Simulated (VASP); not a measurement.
A run of VASP 6.6.1 is set up as follows.

INCAR

```
SYSTEM = AlRu
PREC     = Accurate       ! precision mode
ENCUT    = 520            ! plane-wave cutoff, eV
EDIFF    = 1E-6           ! SCF threshold, eV
ISMEAR   = 0              ! smearing method
SIGMA    = 0.15           ! smearing width, eV
LREAL    = .FALSE.        ! projectors in reciprocal space
LASPH    = .TRUE.         ! aspherical terms in the spheres
NELM     = 100            ! most SCF steps
ALGO     = Fast           ! electronic algorithm
ISIF     = 2              ! what is computed and relaxed
LWAVE    = .FALSE.        ! write WAVECAR
LCHARG   = .FALSE.        ! write CHGCAR
GGA      = PS             ! functional
NBANDS   = 16             ! bands
```

The input KPOINTS:

```
regular mesh
0
G
  16 16 16
  0 0 0
```

POSCAR

```
AlRu
1.0
    3.1411800000      0.0000000000      0.0000000000
    0.0000000000      3.1411800000      0.0000000000
    0.0000000000      0.0000000000      2.9168100000
Al Ru
1 1
Direct
    0.0000000000      0.0000000000      0.0000000000
    0.5000000000      0.5000000000      0.5000000000
```

Potentials or basis: VASP PAW PBE potentials, release 64 (Al, Ru_pv).

Run with:

```bash
$ cat potpaw_PBE.64/Al/POTCAR potpaw_PBE.64/Ru_pv/POTCAR > POTCAR
$ mpirun -np 1 vasp_std > vasp.out
```

Task: What does it give for the pressure?

Result: -15.3 GPa.

Task: What does it give for the band gap on the k mesh?

Result: Zero (an odd number of electrons rules out a gap without spin polarisation).

Stress tensor (GPa, compression positive):
```
-19.00   0.00   0.00
  0.00 -19.00   0.00
  0.00   0.00  -7.89
```

Caveat: the cell differs from its parent crystal (strain +0.050 along x and y, -0.025 along z); the stress differs along the axes, from -19 to -8 GPa; the PAW data sets were made with another functional, which shifts forces and pressure a little.

The PBEsol single point behind this (2 atoms in its input) took 78 s on one MPI rank of Intel Xeon 6975P-C (Granite Rapids). The host was shared with other jobs.
